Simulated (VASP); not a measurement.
Set up this calculation in VASP 6.6.1, as the native input.

| Property | Result |
| --- | --- |
| Task | single point |
| Functional | PBE |
| Potentials or basis | VASP PAW PBE potentials, release 64 (Mo_sv, Se) |
| Cutoff | 500 eV |
| k mesh | 10 × 10 × 6 |
| Occupations | gaussian, width 0.05 eV |
| Spin | collinear spin |
| Starting moments | [0.05, 0.05, 0.0, 0.0] μB |
| Dipole correction | no |
| Further INCAR settings | ALGO = Normal; EDIFF = 1e-06; NBANDS = 32 |

The structure of MoSe lies in POSCAR:

```
MoSe
1.0
    4.0730809121      0.0000000000      0.0000000000
   -2.0365404561      3.5273915416      0.0000000000
    0.0000000000      0.0000000000      5.0985318699
Mo Se
2 2
Direct
    0.0000000000      0.0000000000      0.0392269785
    0.0000000000      0.0000000000      0.5000000000
    0.3333333333      0.6666666667      0.2500000000
    0.6666666667      0.3333333333      0.7500000000
```

This cell differs from its parent crystal: atom 1 (Mo) moved 0.2 Å along z.

One way to write it, as run:

INCAR

```
SYSTEM = MoSe
  PREC = Accurate
  ENCUT = 500
  EDIFF = 1E-6
  ISMEAR = 0
  SIGMA = 0.05
  LREAL = .False.
  LASPH = .True.
  NELM = 200
  ALGO = Normal
  ISIF = 2
  LWAVE = .False.
  LCHARG = .True.
  ISPIN = 2
  MAGMOM = 0.05 0.05 0 0
  LORBIT = 11
  LMAXMIX = 4
  GGA = PE
  LELF = .True.
  LVHAR = .True.
  NBANDS = 32
  GGA_COMPAT = .False.
```

KPOINTS

```
regular mesh
0
Gamma
  10 10 6
  0 0 0
```

Potentials or basis: VASP PAW PBE potentials, release 64 (Mo_sv, Se).

Run with:

```bash
$ cat potpaw_PBE.64/Mo_sv/POTCAR potpaw_PBE.64/Se/POTCAR > POTCAR
$ mpirun -np 1 vasp_std > vasp.out
```

It gave:

```json
{"Pressure": "2.9 GPa", "Largest force": "1.334 eV/Å", "Band gap on the k mesh": "zero (filled and empty bands overlap)", "Net moment": "0.00 μB per cell", "Valence electrons inside the program's atomic spheres": "Mo 12.57, 12.55; Se 3.90, 3.87"}
```

Caveat: the cell differs from its parent crystal (atom 1 (Mo) moved 0.2 Å along z); the stress differs along the axes, from 1 to 7 GPa; forces of over 1 eV/Å act on the atoms, so gaps and moduli don't describe the material at rest.

Wall time 5.6 min on 1 thread of Oxide Virtual Turin-like Processor (shared host), peak memory 0.33 GiB.
